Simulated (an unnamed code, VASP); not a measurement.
**HfO2 in VASP and in the unnamed code**

```
Hf O
1.0
     3.60430    0.00000    0.00000
     0.00000    3.60430    0.00000
     0.07896    0.00000    5.26397
Hf O
2 4
Direct
  0.50655 0.50000 0.50009
  0.99345 0.00000 0.99991
  0.00073 0.50000 0.69322
  0.49927 0.00000 0.80678
  0.50156 0.00000 0.30697
  0.99844 0.50000 0.19303
```

Change from the starting cell: shear of c along a, cell held, atoms relaxed: +1.5 %.

Alike in both runs: functional PBE; k mesh 6 × 6 × 4; occupations gaussian, width 0.02 eV; no spin polarisation.

The unnamed code relaxed the structure, and its values are those at the end. VASP's run is a single point on that final structure, the one shown.

|  | VASP | unnamed code |
| --- | --- | --- |
| version | VASP 6.6.1 | unnamed code |
| potentials or method | VASP PAW PBE potentials, release 64 (Hf_pv, O) | scalar-relativistic, plane waves, PAW |
| plane-wave cutoff (eV) | 520 | 420 |
| valence electrons in the cell | 44 | 76 |

The unnamed code gave:

- gap on the k mesh at the Fermi level (eV): 4.68
- least direct gap on the mesh (eV): 4.74
- pressure (GPa): 0.1
- rms of the force components (eV/Å): 0.001

Task: Estimate VASP's values.

Result: gap on the k mesh at the Fermi level (eV): 4.66; least direct gap on the mesh (eV): 4.73; pressure (GPa): -3.0; rms of the force components (eV/Å): 0.024.

With one functional, cell and mesh, what is left measures potentials, basis and numerics. VASP's potentials hold 44 valence electrons a cell and the unnamed code's 76, so a difference there can come from the potentials and not from the codes. The unnamed code's warnings: stress scf threshold loose.

Neither program's run includes spin-orbit coupling.

Time and hardware:

- unnamed code: 50 s of wall time on 1 thread of an Arm Neoverse V2, started by `dft run input.yaml --threads 1 --pin off --max-ram 2560MiB --backend cpu --events-out ev --progress --plain --runs-dir out`.

Each time is that of a single run on a host shared with other jobs, which can slow it. The unnamed code's time covers its whole relaxation, of 5 steps. The unnamed code was a development build. These times show the scale of the cost.
